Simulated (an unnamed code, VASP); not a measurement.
# Two plane-wave programs on BiTe

Contents of INCAR:

```
SYSTEM = BiTe
ALGO = Normal
EDIFF = 1E-8
ENCUT = 520
GGA = PE
ISIF = 2
ISMEAR = -1
LASPH = .TRUE.
LCHARG = .FALSE.
LEFG = .TRUE.
LREAL = .FALSE.
LWAVE = .FALSE.
NBANDS = 18
NELM = 60
PREC = Accurate
SIGMA = 0.08
```

File KPOINTS:

```
k-points
0
G
  10 10 10
  0 0 0
```

Contents of POSCAR:

```
BiTe
1.0
    0.0485250000      3.2350000000      3.2350000000
    3.2350000000      0.0485250000      3.2350000000
    3.2835250000      3.2835250000      0.0000000000
Bi Te
1 1
Direct
    0.0000000000      0.0000000000      0.0000000000
    0.5000000000      0.5000000000      0.5000000000
```

Input for the unnamed code:

```yaml
crystal:
  lattice:
    - [0.048525, 3.235, 3.235]
    - [3.235, 0.048525, 3.235]
    - [3.283525, 3.283525, 0.0]
  atoms:
    - { symbol: Bi, position: [0.0, 0.0, 0.0] }
    - { symbol: Te, position: [0.5, 0.5, 0.5] }
kpoints:
  mp_grid: { grid: [10, 10, 10] }
scf:
  occupations: { method: fermi_dirac, width: 0.08 }
hamiltonian:
  xc: pbe
  pseudopotentials: { kind: paw }
output:
  forces: true
  stress: true
  eigenvalues: true
  efg: { contact_densities: true }
```

Change from the starting cell: xy shear strain of +3 %.

Alike in both runs: task electric field gradients; functional PBE; k mesh 10 × 10 × 10; occupations fermi-dirac, width 0.08 eV; no spin polarisation.

|  | VASP | unnamed code |
| --- | --- | --- |
| version | VASP 6.6.1 | unnamed code |
| potentials or method | VASP PAW PBE potentials, release 64 (Bi_d, Te) | PAW with the unnamed code's default frozen-core files, scalar-relativistic |
| plane-wave cutoff (eV) | 520 | 420 |
| valence electrons in the cell | 21 | 31 |

```csv
,VASP,unnamed code,unnamed code less VASP
pressure (GPa),0.7,0.8,+0.05
size of Vzz on the site where it differs most (V/Å²),29.5,30.7,+1.18
```

With one functional, cell and mesh, what is left measures potentials, basis and numerics. VASP's potentials hold 21 valence electrons a cell and the unnamed code's 31, so a difference there can come from the potentials and not from the codes.

Spin-orbit coupling is off throughout.
